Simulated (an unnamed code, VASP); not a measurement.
# Si in VASP and in the unnamed code

INCAR

```
PREC = Accurate
ENCUT = 600
EDIFF = 1E-6
ISMEAR = 0
SIGMA = 0.03
LREAL = False
LASPH = True
NELM = 80
ALGO = Normal
ISIF = 3
LWAVE = False
LCHARG = False
GGA = CA
IBRION = 2
NSW = 100
EDIFFG = -0.01
KPAR = 4
```

KPOINTS

```
regular mesh
0
Gamma
  10 10 10
```

File POSCAR:

```
Si
1.0
   -3.1416135728      3.3782669467      1.6212825900
    3.2188352156     -3.3660463054      1.7337275272
    3.5911397374      3.8155724700     -1.6001421581
Si
4
Direct
    0.1761181346      0.1759250009      0.3543061714
    0.8226526506      0.8208351912      0.6432864380
    0.1782819934      0.8218369695      0.0008962133
    0.8229472214      0.1814028384      0.0015111772
```

Input for the unnamed code:

```yaml
crystal:
  lattice:
    - [-3.1416135728, 3.3782669467, 1.62128259]
    - [3.2188352156, -3.3660463054, 1.7337275272]
    - [3.5911397374, 3.81557247, -1.6001421581]
  atoms:
    - { symbol: Si, position: [0.1761181346, 0.1759250009, 0.3543061714] }
    - { symbol: Si, position: [0.8226526506, 0.8208351912, 0.643286438] }
    - { symbol: Si, position: [0.1782819934, 0.8218369695, 0.0008962133] }
    - { symbol: Si, position: [0.8229472214, 0.1814028384, 0.0015111772] }
basis:
  ecutwfc: 420
kpoints:
  mp_grid: { grid: [10, 10, 10] }
hamiltonian:
  xc: lda
scf:
  occupations: { method: gaussian, width: 0.03 }
output:
  forces: true
  stress: true
  eigenvalues: true
  write_density: true
  write_potential: true
  elf: true
  volumetric_format: npy
relax:
  adjacent_minimum: "off"
  f_tol: 0.01
  max_steps: 80
  cell: { stress_tol: 0.1 }
```

Change from the starting cell: cell sheared at random, sigma 0.06, atoms nudged by 0.01 Å; relaxed back.

Alike in both runs: task relaxation of cell and atoms; functional LDA; k mesh 10 × 10 × 10; occupations gaussian, width 0.03 eV; no spin polarisation.

|  | VASP | unnamed code |
| --- | --- | --- |
| version | VASP 6.6.1 | unnamed code |
| potentials or method | VASP PAW LDA potentials, release 64 (Si) | scalar-relativistic, plane waves, PAW |
| plane-wave cutoff (eV) | 600 | 420 |
| valence electrons in the cell | 16 | 16 |

|  | VASP | unnamed code | unnamed code less VASP |
| --- | --- | --- | --- |
| gap on the k mesh at the Fermi level, each at its own relaxed structure (eV) | 0.20 | 0.20 | +0.006 |
| relaxed volume (Å³/atom) | 20.81 | 20.80 | -0.012 |
| relaxed length of the cell vector where the two differ most in proportion (Å) | 5.047 | 5.045 | -0.0019 |

LDA's correlation is that of Perdew and Zunger in VASP and of Perdew and Wang (1992) in the unnamed code.

How long it took:

|  | VASP | unnamed code |
| --- | --- | --- |
| wall time | not given | 174 s |
| run on | 4 cores (one MPI rank each) | 2 threads |
| processor | virtual AMD Turin | virtual AMD Turin (Zen 5) |
| launch command | `mpirun -np 4 vasp_std > vasp.out` | `dft run input.yaml --threads 2 --pin off --max-ram 5120MiB --backend cpu --events-out ev --progress --plain --runs-dir out` |

Each time is that of a single run on a shared host, so it is rough. The unnamed code's time covers its whole relaxation, of 9 steps. The unnamed code was a development build. These times show the scale of the cost.
